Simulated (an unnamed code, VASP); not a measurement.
TlCl in VASP and in the unnamed code

```
Tl Cl
1.0
     3.83400    0.00000    0.00000
     0.00000    3.83400    0.00000
     0.00000    0.00000    3.83400
Tl Cl
1 1
Direct
  0.00000 0.00000 0.00000
  0.50000 0.50000 0.50000
```

Alike in both runs: task electric field gradients; functional PBE; k mesh 8 × 8 × 8; occupations fermi-dirac, width 0.02 eV; no spin polarisation.

|  | VASP | unnamed code |
| --- | --- | --- |
| version | VASP 6.6.1 | unnamed code |
| potentials or method | VASP PAW PBE potentials, release 64 (Tl_d, Cl) | PAW with the unnamed code's default frozen-core files, scalar-relativistic |
| plane-wave cutoff (eV) | 400 | 420 |
| valence electrons in the cell | 20 | 20 |

VASP gave:

| Item | Value |
| --- | --- |
| gap on the k mesh at the Fermi level (eV) | 2.08 |
| pressure (GPa) | 1.2 |

Question: What did the unnamed code give for the same quantities?

Answer: gap on the k mesh at the Fermi level (eV): 2.08; pressure (GPa): 1.3.

Neither program's run includes spin-orbit coupling.

How long it took:

|  | VASP | unnamed code |
| --- | --- | --- |
| wall time | not given | 13 s |
| run on | 1 core | 1 thread |
| processor | AMD EPYC 7R13 (Zen 3) | not recorded |
| launch command | `mpirun -np 1 vasp_std > vasp.out` | `dft run input.yaml --threads 1 --pin off --max-ram 2048MiB --backend cpu --events-out ev --progress --plain --runs-dir out` |

Each run was timed once on a shared host, so it is rough. A run may also have computed things that aren't shown. The unnamed code was a development build. These times show the scale of the cost.
